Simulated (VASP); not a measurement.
# Na2C2Br (I4/mmm) in VASP: single point with PBE

Aim: the single point of Na2C2Br with PBE.

Everything below comes from runs of VASP 6.6.1. Logs are shortened: lines on timing, memory, paths and dates and some standing lists are left out, and cuts for length are marked.

**1. The cell of the first run**

Symmetry: I4/mmm, No. 139, tetragonal system. The conventional cell has a = 5.841 Å, b = 5.841 Å, c = 5.843 Å, α = 90.00°, β = 90.00°, γ = 90.00°. Na (site symmetry -4m2) has 2 Na at 2.92 Å and 8 C at 3.04 to 3.57 Å and 4 Br at 3.27 Å within 3.8 Å. Within 3.1 Å of Br (site symmetry 4/mmm) lie 2 C at 2.32 Å. C (site symmetry 4mm) has 1 C at 1.20 Å within 1.6 Å.

**2. Single point, PBE**

Contents of INCAR:

```
SYSTEM = Na2C2Br
  PREC = Accurate
  ENCUT = 600
  EDIFF = 1E-6
  ISMEAR = -1
  SIGMA = 0.0146
  LREAL = .FALSE.
  LASPH = .TRUE.
  NELM = 120
  ALGO = Normal
  ISIF = 2
  LWAVE = .FALSE.
  LCHARG = .TRUE.
  GGA = PE
  LELF = .TRUE.
  LVHAR = .TRUE.
  NBANDS = 22
  GGA_COMPAT = .FALSE.
```

Contents of KPOINTS:

```
Automatic mesh
0
G
  6 6 6
  0 0 0
```

Contents of POSCAR:

```
Na2C2Br
1.0
   -2.9206240000      2.9206240000      2.9212700000
    2.9206240000     -2.9206240000      2.9212700000
    2.9206240000      2.9206240000     -2.9212700000
Na Br C
2 1 2
Direct
    0.7500000000      0.2500000000      0.5000000000
    0.2500000000      0.7500000000      0.5000000000
    0.5000000000      0.5000000000      0.0000000000
    0.8972400000      0.8972400000      0.0000000000
    0.1027600000      0.1027600000      0.0000000000
```

Potentials or basis: VASP PAW PBE potentials, release 64 (Na_pv, Br, C).

On the command line:

```console
$ cat potpaw_PBE.64/Na_pv/POTCAR potpaw_PBE.64/Br/POTCAR potpaw_PBE.64/C/POTCAR > POTCAR
$ mpirun -np 1 vasp_std > vasp.out
```

OUTCAR:

```text
SYSTEM = Na2C2Br
   PREC = Accurate
   ENCUT = 600
   EDIFF = 1E-6
   ISMEAR = -1
   LREAL = .FALSE.
   LASPH = .TRUE.
   NELM = 120
   ISIF = 2
   GGA = PE

 ion  position               nearest neighbor table
   1  0.750  0.250  0.500-
   2  0.250  0.750  0.500-
   3  0.500  0.500  0.000-   4 2.32   5 2.32
   4  0.897  0.897  0.000-   5 1.20   3 2.32
   5  0.103  0.103  0.000-   4 1.20   3 2.32

  LATTYP: Found a body centered tetragonal cell.
 ALAT       =     5.8412480000
 C/A-ratio  =     1.0002211856

  Lattice vectors:

 A1 = (  -2.9206240000,   2.9206240000,   2.9212700000)
 A2 = (   2.9206240000,  -2.9206240000,   2.9212700000)
 A3 = (   2.9206240000,   2.9206240000,  -2.9212700000)

Analysis of symmetry for initial positions (statically):
=====================================================================
 Subroutine PRICEL returns:
 Original cell was already a primitive cell.

 Routine SETGRP: Setting up the symmetry group for a
 body centered tetragonal supercell.

 Subroutine GETGRP returns: Found 16 space group operations
 (whereof 16 operations were pure point group operations)
 out of a pool of 16 trial point group operations.

The static configuration has the point symmetry D_4h.

Analysis of symmetry for dynamics (positions and initial velocities):
=====================================================================
 Subroutine PRICEL returns:
 Original cell was already a primitive cell.

 Routine SETGRP: Setting up the symmetry group for a
 body centered tetragonal supercell.

 Subroutine GETGRP returns: Found 16 space group operations
 (whereof 16 operations were pure point group operations)
 out of a pool of 16 trial point group operations.

The dynamic configuration has the point symmetry D_4h.

 Subroutine INISYM returns: Found 16 space group operations
 (whereof 16 operations are pure point group operations),
 and found     1 'primitive' translations

----------------------------------------------------------------------------------------

                                     Primitive cell

  volume of cell :      99.6743

  direct lattice vectors                    reciprocal lattice vectors
    -2.920624000  2.920624000  2.921270000     0.000000000  0.171196292  0.171158435
     2.920624000 -2.920624000  2.921270000     0.171196292  0.000000000  0.171158435
     2.920624000  2.920624000 -2.921270000     0.171196292  0.171196292  0.000000000

  length of vectors
     5.059042154  5.059042154  5.059042154     0.242081350  0.242081350  0.242108118

  position of ions in fractional coordinates (direct lattice)
     0.750000000  0.250000000  0.500000000
     0.250000000  0.750000000  0.500000000
     0.500000000  0.500000000  0.000000000
     0.897240000  0.897240000  0.000000000
     0.102760000  0.102760000  0.000000000

  ion indices of the primitive-cell ions
   primitive index   ion index
                 1           1
                 2           2
                 3           3
                 4           4
                 5           5

----------------------------------------------------------------------------------------

 KPOINTS: Automatic mesh

Automatic generation of k-mesh.
 Grid dimensions read from file:
 generate k-points for:    6    6    6

 Generating k-lattice:

  Cartesian coordinates                     Fractional coordinates (reciprocal lattice)
     0.000000000  0.028532715  0.028526406     0.166666667  0.000000000 -0.000000000
     0.028532715  0.000000000  0.028526406     0.000000000  0.166666667 -0.000000000
     0.028532715  0.028532715  0.000000000     0.000000000  0.000000000  0.166666667

  Length of vectors
     0.040346892  0.040346892  0.040351353

  Shift w.r.t. Gamma in fractional coordinates (k-lattice)
     0.000000000  0.000000000  0.000000000

 Subroutine IBZKPT returns following result:
 ===========================================

 Found     30 irreducible k-points:

 Following reciprocal coordinates:
            Coordinates               Weight
  0.000000  0.000000  0.000000      1.000000
  0.166667  0.000000  0.000000      8.000000
  0.333333  0.000000 -0.000000      8.000000
  0.500000  0.000000 -0.000000      4.000000
  0.166667  0.166667  0.000000      8.000000
  0.333333  0.166667  0.000000     16.000000
[... 16 lines left out ...]
 -0.333333 -0.333333  0.166667      8.000000
 -0.166667 -0.333333  0.166667      8.000000
 [... further k-points ...]
   k-points           NKPTS =     30   k-points in BZ     NKDIM =     30   number of bands    NBANDS=     22
   number of dos      NEDOS =    301   number of ions     NIONS =      5
   total plane-waves  NPLWV =  64000
   dimension x,y,z NGX =    40 NGY =   40 NGZ =   40
   dimension x,y,z NGXF=    80 NGYF=   80 NGZF=   80
   ions per type =               2   1   2
   NGX,Y,Z   is equivalent  to a cutoff of  13.14, 13.14, 13.14 a.u.
   NGXF,Y,Z  is equivalent  to a cutoff of  26.29, 26.29, 26.29 a.u.
 SYSTEM =  Na2C2Br
   PREC   = accura    normal or accurate (medium, high low for compatibility)
   ISTART =      0    job   : 0-new  1-cont  2-samecut
   ICHARG =      2    charge: 1-file 2-atom 10-const
   ISPIN  =      1    spin polarized calculation?
   LNONCOLLINEAR =      F non collinear calculations
   LSORBIT =      F    spin-orbit coupling
   LASPH  =      T    aspherical Exc in radial PAW
   ENCUT  =  600.0 eV  44.10 Ry    6.64 a.u.  10.10 10.10 10.10*2*pi/ulx,y,z
   NELM   =    120;   NELMIN=  2; NELMDL= -5     # of ELM steps
   EDIFF  = 0.1E-05   stopping-criterion for ELM
   LREAL  =      F    real-space projection
   EDIFFG = 0.1E-04   stopping-criterion for IOM
   NSW    =      0    number of steps for IOM
   IBRION =     -1    ionic relax: 0-MD 1-quasi-New 2-CG
   NFREE  =      0    steps in history (QN), initial steepest desc. (CG)
   ISIF   =      2    stress and relaxation
   ISYM   =      2    0-nonsym 1-usesym 2-fastsym
   POTIM  = 0.5000    time-step for ionic-motion
   TEBEG  =    0.0;   TEEND  =   0.0 temperature during run
   PSTRESS=    0.0 pullay stress
   NELECT =      29.0000    total number of electrons
   NUPDOWN=      -1.0000    fix difference up-down
   EMIN   =  10.00;   EMAX   =-10.00  energy-range for DOS
   EFERMI =   0.00;   METHOD = LEGACY
   ISMEAR =    -1;   SIGMA  =   0.01  broadening in eV -4-tet -1-fermi 0-gaus
   EFERMI_NEDOS =   21; number of points for ismear=-14 and -15
   IALGO  =     38    algorithm
   IMIX   =      4    mixing-type and parameters
     AMIX     =   0.40;   BMIX     =  1.00
     AMIX_MAG =   1.60;   BMIX_MAG =  1.00
  volume/ion in A,a.u.               =      19.93       134.53
  Fermi-wavevector in a.u.,A,eV,Ry     =   1.084792  2.049960 16.010980  1.176774
  Thomas-Fermi vector in A             =   2.220890
   LORBIT       =      0    0 simple, 1 ext, 2 COOP (PROOUT), +10 PAW based schemes
   GGA     = PE    functional components
   LHFCALC =     F    Hartree Fock is set to
   AEXX    =    0.0000 exact exchange contribution
   IVDW    =     0    specifies the selected vdW correction
   LEPSILON=     F    determine dielectric tensor
   LRPA    =     F    only Hartree local field effects (RPA)
 non-spin polarized calculation
  energy-cutoff  :      600.00
  volume of cell :       99.67
 maximum number of plane-waves:      3367
   NGX = 21   NGY = 21   NGZ = 21

 number of electron      28.9999993 magnetization

 Free energy of the ion-electron system (eV)
  ---------------------------------------------------
  ext. energy  EPLUGINS =         0.00000000
  ---------------------------------------------------
  free energy    TOTEN  =       -19.25777565 eV

  energy without entropy =      -19.25366219  energy(sigma->0) =      -19.25571892

 E-fermi :   3.7115     XC(G=0):  -8.2351

 val. band max:        3.7005300392   @ k =   0.5000   0.3333   0.0000
 cond. band min:       3.7132059516   @ k =  -0.3333   0.5000   0.3333
 fundamental gap:      0.0126759124
 Fermi energy:         3.7115009198

 k-point     1 :       0.0000    0.0000    0.0000
  band No.  band energies     occupation
      1     -23.0580      2.00000
      2     -22.8811      2.00000
      3     -22.8736      2.00000
      4     -22.8736      2.00000
      5     -22.8571      2.00000
      6     -22.8571      2.00000
[... 14 lines left out ...]
     21       9.8419      0.00000
     22      11.3231      0.00000

 k-point     2 :       0.1667    0.0000    0.0000
  band No.  band energies     occupation
      1     -23.0464      2.00000
      2     -22.8933      2.00000
      3     -22.8727      2.00000
      4     -22.8726      2.00000
      5     -22.8584      2.00000
      6     -22.8583      2.00000
[... 14 lines left out ...]
     21      10.2399      0.00000
     22      10.6783      0.00000

 k-point     3 :       0.3333    0.0000   -0.0000
  band No.  band energies     occupation
      1     -23.0145      2.00000
      2     -22.9262      2.00000
      3     -22.8701      2.00000
      4     -22.8697      2.00000
      5     -22.8617      2.00000
      6     -22.8615      2.00000
[... 14 lines left out ...]
     21       8.8836      0.00000
     22       9.5277      0.00000

 k-point     4 :       0.5000    0.0000   -0.0000
  band No.  band energies     occupation
      1     -22.9706      2.00000
      2     -22.9706      2.00000
      3     -22.8665      2.00000
      4     -22.8659      2.00000
      5     -22.8657      2.00000
      6     -22.8654      2.00000
[... 14 lines left out ...]
     21       7.9168      0.00000
     22       8.9882      0.00000

 k-point     5 :       0.1667    0.1667    0.0000
  band No.  band energies     occupation
      1     -23.0143      2.00000
      2     -22.9263      2.00000
      3     -22.8702      2.00000
      4     -22.8681      2.00000
      5     -22.8631      2.00000
      6     -22.8613      2.00000
[... 14 lines left out ...]
     21       9.8413      0.00000
     22      10.2657      0.00000

 k-point     6 :       0.3333    0.1667    0.0000
  band No.  band energies     occupation
      1     -22.9710      2.00000
      2     -22.9703      2.00000
      3     -22.8688      2.00000
      4     -22.8663      2.00000
      5     -22.8654      2.00000
      6     -22.8630      2.00000
[... 14 lines left out ...]
     21       8.5527      0.00000
     22       9.4979      0.00000

 k-point     7 :       0.5000    0.1667   -0.0000
  band No.  band energies     occupation
      1     -23.0150      2.00000
      2     -22.9259      2.00000
      3     -22.8736      2.00000
      4     -22.8694      2.00000
      5     -22.8621      2.00000
      6     -22.8586      2.00000
[... 324 lines left out ...]
      6     -22.8519      2.00000
[... 14 lines left out ...]
     21       8.7368      0.00000
     22       9.6347      0.00000

 k-point    21 :      -0.3333    0.5000    0.1667
  band No.  band energies     occupation
      1     -23.0479      2.00000
      2     -22.8928      2.00000
      3     -22.8788      2.00000
      4     -22.8748      2.00000
      5     -22.8566      2.00000
      6     -22.8538      2.00000
[... 14 lines left out ...]
     21       8.6811      0.00000
     22       9.6520      0.00000

 k-point    22 :      -0.1667    0.5000    0.1667
  band No.  band energies     occupation
      1     -23.0155      2.00000
      2     -22.9256      2.00000
      3     -22.8730      2.00000
      4     -22.8726      2.00000
      5     -22.8591      2.00000
      6     -22.8589      2.00000
[... 14 lines left out ...]
     21       8.1948      0.00000
     22       9.8052      0.00000

 k-point    23 :      -0.3333   -0.3333    0.1667
  band No.  band energies     occupation
      1     -23.0158      2.00000
      2     -22.9255      2.00000
      3     -22.8746      2.00000
      4     -22.8724      2.00000
      5     -22.8592      2.00000
      6     -22.8575      2.00000
[... 14 lines left out ...]
     21       9.0061      0.00000
     22       9.1368      0.00000

 k-point    24 :      -0.1667   -0.3333    0.1667
  band No.  band energies     occupation
      1     -22.9713      2.00000
      2     -22.9700      2.00000
      3     -22.8682      2.00000
      4     -22.8681      2.00000
      5     -22.8634      2.00000
      6     -22.8633      2.00000
[... 14 lines left out ...]
     21       9.2069      0.00000
     22       9.5128      0.00000

 [... further k-points ...]
[... 5 lines left out ...]
  --------------------------------------------------------------------------------------
  -------------------------------------------------------------------------------------
  Total       -2.4041065     -2.4041065     19.2980209      0.0000000     -0.0000000      0.0000000
  in kB      -38.6439309    -38.6439309    310.1989793      0.0000000     -0.0000000      0.0000000
  external PRESSURE =      77.6370392 kB  Pullay stress =       0.0000000 kB

 VOLUME and BASIS-vectors are now :
 -----------------------------------------------------------------------------
  energy-cutoff  :      600.00
  volume of cell :       99.67
      direct lattice vectors                 reciprocal lattice vectors
    -2.920624000  2.920624000  2.921270000     0.000000000  0.171196292  0.171158435
     2.920624000 -2.920624000  2.921270000     0.171196292  0.000000000  0.171158435
     2.920624000  2.920624000 -2.921270000     0.171196292  0.171196292  0.000000000

 POSITION                                       TOTAL-FORCE (eV/Angst)
 -----------------------------------------------------------------------------------
      0.00000      2.92062      1.46063        -0.000000     -0.000000      0.000000
      2.92062      0.00000      1.46063        -0.000000     -0.000000      0.000000
      0.00000      0.00000      2.92127        -0.000000     -0.000000      0.000000
      0.00000      0.00000      5.24216         0.000000      0.000000     -4.959571
      0.00000      0.00000      0.60038        -0.000000     -0.000000      4.959571
 -----------------------------------------------------------------------------------
    total drift:                               -0.000000     -0.000000      0.000000

  FREE ENERGIE OF THE ION-ELECTRON SYSTEM (eV)
  ---------------------------------------------------
  free  energy   TOTEN  =       -19.2577756487 eV

  energy  without entropy=      -19.2536621898  energy(sigma->0) =      -19.25571892
```

It took 85 s on 1 thread of AMD EPYC (Zen 3), shared host; peak memory 0.25 GiB.

Results:

- Free energy: -19.2578 eV
- Pressure: 7.8 GPa
- Largest force: 4.960 eV/Å
- Band gap on the k mesh: zero (an odd number of electrons rules out a gap without spin polarisation)

Forces in eV/Å, atoms in the order of the input:
```
Na   0.000  0.000  0.000
Na   0.000  0.000  0.000
Br   0.000  0.000  0.000
C    0.000  0.000 -4.960
C    0.000  0.000  4.960
```

Caveat: the stress differs along the axes, from -4 to 31 GPa; an odd number of electrons without spin polarisation forces a metal; a magnetic or distorted state may lie lower.
